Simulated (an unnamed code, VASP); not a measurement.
# One calculation of PtS2, two programs

```xyz
6
Lattice="3.5412 0.0000 0.0000 -1.7706 3.0668 0.0000 0.0000 0.0000 22.4678" Properties=species:S:1:pos:R:3 pbc="T T T"
Pt    0.0000    0.0000    5.7419
Pt    1.7706   -1.0223   11.1658
S     0.0000    2.0445    6.9839
S     1.7706    1.0223    4.5000
S     1.7706    1.0223   12.4078
S     3.5412    0.0000    9.9239
```

Alike in both runs: task single point; functional PBE; dispersion D3(BJ); k mesh 9 × 9 × 1; occupations gaussian, width 0.05 eV; no spin polarisation.

|  | VASP | unnamed code |
| --- | --- | --- |
| version | VASP 6.6.1 | unnamed code |
| potentials or method | VASP PAW PBE potentials, release 64 (Pt, S) | scalar-relativistic, plane waves, PAW |
| plane-wave cutoff (eV) | 400 | 420 |
| valence electrons in the cell | 44 | 60 |

The unnamed code gave:

```
gap on the k mesh at the Fermi level (eV) : 1.29
least direct gap on the mesh (eV)         : 1.48
rms of the force components (eV/Å)        : 0.029
```

Q: Estimate VASP's values.

A: gap on the k mesh at the Fermi level (eV): 1.29; least direct gap on the mesh (eV): 1.49; rms of the force components (eV/Å): 0.038.

VASP's potentials hold 44 valence electrons a cell and the unnamed code's 60, so a difference there can come from the potentials and not from the codes.

Neither program's run includes spin-orbit coupling.

How long it took:

- unnamed code: 13 s of wall time on 1 thread of an Arm Neoverse V2, started by `dft run input.yaml --threads 1 --pin off --max-ram 3072MiB --backend cpu --events-out ev --progress --plain --runs-dir out`.

Each time is that of a single run on a shared host, so it is rough. A time includes anything else that the run computed. The unnamed code was a development build.
